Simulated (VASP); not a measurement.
A run of VASP 6.6.1 is set up as follows.

The input INCAR:

```
SYSTEM = AlN
ALGO = Normal
EDIFF = 1E-6
ENCUT = 600
GGA = PE
GGA_COMPAT = .FALSE.
ISIF = 2
ISMEAR = 0
LASPH = .TRUE.
LCHARG = .FALSE.
LREAL = .FALSE.
LWAVE = .FALSE.
NBANDS = 16
NELM = 120
PREC = Accurate
SIGMA = 0.01
```

Contents of KPOINTS:

```
k-points
0
G
  8 8 4
  0 0 0
```

Contents of POSCAR:

```
AlN
1.0
    3.1297804201      0.0000000000      0.0000000000
   -1.5648902101      2.7104693521      0.0000000000
    0.0000000000      0.0000000000      5.0171654391
Al N
2 2
Direct
    0.3333333333      0.6666666667      0.0002284216
    0.6666666667      0.3333333333      0.5002284216
    0.3333333333      0.6666666667      0.3817715784
    0.6666666667      0.3333333333      0.8817715784
```

Potentials or basis: VASP PAW PBE potentials, release 64 (Al, N).

Launch:

```bash
$ cat potpaw_PBE.64/Al/POTCAR potpaw_PBE.64/N/POTCAR > POTCAR
$ mpirun -np 1 vasp_std > vasp.out
```

Q: Estimate the pressure.

A: -0.3 GPa.

Q: What does it give for the band gap on the k mesh?

A: 4.05 eV.

Cost: the PBE single point behind this (4 atoms in its input) took 22 s on one MPI rank of Intel Xeon Platinum 8259CL (Skylake/Cascade Lake). The host was shared with other jobs, which can slow a run.
